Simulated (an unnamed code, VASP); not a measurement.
**BaZrO3: VASP beside the unnamed code**

INCAR

```
PREC = Accurate
ENCUT = 520
EDIFF = 1E-7
ISMEAR = 0
SIGMA = 0.1
LREAL = F
LASPH = T
NELM = 60
ALGO = Normal
ISIF = 2
LWAVE = F
LCHARG = F
GGA = PE
NBANDS = 28
```

File KPOINTS:

```
regular mesh
0
Gamma
  4 4 4
```

File POSCAR:

```
BaZrO3
1.0
    4.2456252997      0.0000000000      0.0000000000
    0.0000000000      4.2456252997      0.0000000000
    0.0000000000      0.0000000000      4.2456252997
Ba Zr O
1 1 3
Direct
    0.5000000000      0.5000000000      0.5000000000
    0.0000000000      0.0000000000      0.0000000000
    0.0000000000      0.5000000000      0.0000000000
    0.0000000000      0.0000000000      0.5000000000
    0.5000000000      0.0000000000      0.0000000000
```

Input for the unnamed code:

```yaml
crystal:
  lattice:
    - [4.2456252997, 0.0, 0.0]
    - [0.0, 4.2456252997, 0.0]
    - [0.0, 0.0, 4.2456252997]
  atoms:
    - { symbol: Ba, position: [0.5, 0.5, 0.5] }
    - { symbol: Zr, position: [0.0, 0.0, 0.0] }
    - { symbol: O, position: [0.0, 0.5, 0.0] }
    - { symbol: O, position: [0.0, 0.0, 0.5] }
    - { symbol: O, position: [0.5, 0.0, 0.0] }
basis:
  ecutwfc: 420
kpoints:
  mp_grid: { grid: [4, 4, 4] }
hamiltonian:
  xc: pbe
scf:
  occupations: { method: gaussian, width: 0.1 }
output:
  forces: true
  stress: true
  eigenvalues: true
```

Alike in both runs: task single point; functional PBE; k mesh 4 × 4 × 4; occupations gaussian, width 0.1 eV; no spin polarisation.

|  | VASP | unnamed code |
| --- | --- | --- |
| version | VASP 6.6.1 | unnamed code |
| potentials or method | VASP PAW PBE potentials, release 64 (Ba_sv, Zr_sv, O), cutoff 520 eV | scalar-relativistic, plane waves, PAW |
| valence electrons in the cell | 40 | 40 |

|  | VASP | unnamed code | unnamed code less VASP |
| --- | --- | --- | --- |
| gap on the k mesh at the Fermi level (eV) | 3.10 | 3.14 | +0.045 |
| least direct gap on the mesh (eV) | 3.36 | 3.38 | +0.020 |
| pressure (GPa) | -1.0 | -1.9 | -0.89 |

Neither program's run includes spin-orbit coupling.

Cost of the runs:

|  | VASP | unnamed code |
| --- | --- | --- |
| wall time | not given | 1.3 s |
| run on | 1 core | 1 thread |
| processor | Intel Xeon 8259CL | Intel Xeon Platinum 8488C (Sapphire Rapids) |
| launch command | `mpirun -np 1 vasp_std > vasp.out` | `dft run input.yaml --threads 1 --pin off --max-ram 2560MiB --backend cpu --events-out ev --progress --plain --runs-dir out` |

Each run was timed once on a host shared with other jobs, which can slow it. A time includes anything else that the run computed. The unnamed code was a development build. These times show the scale of the cost.
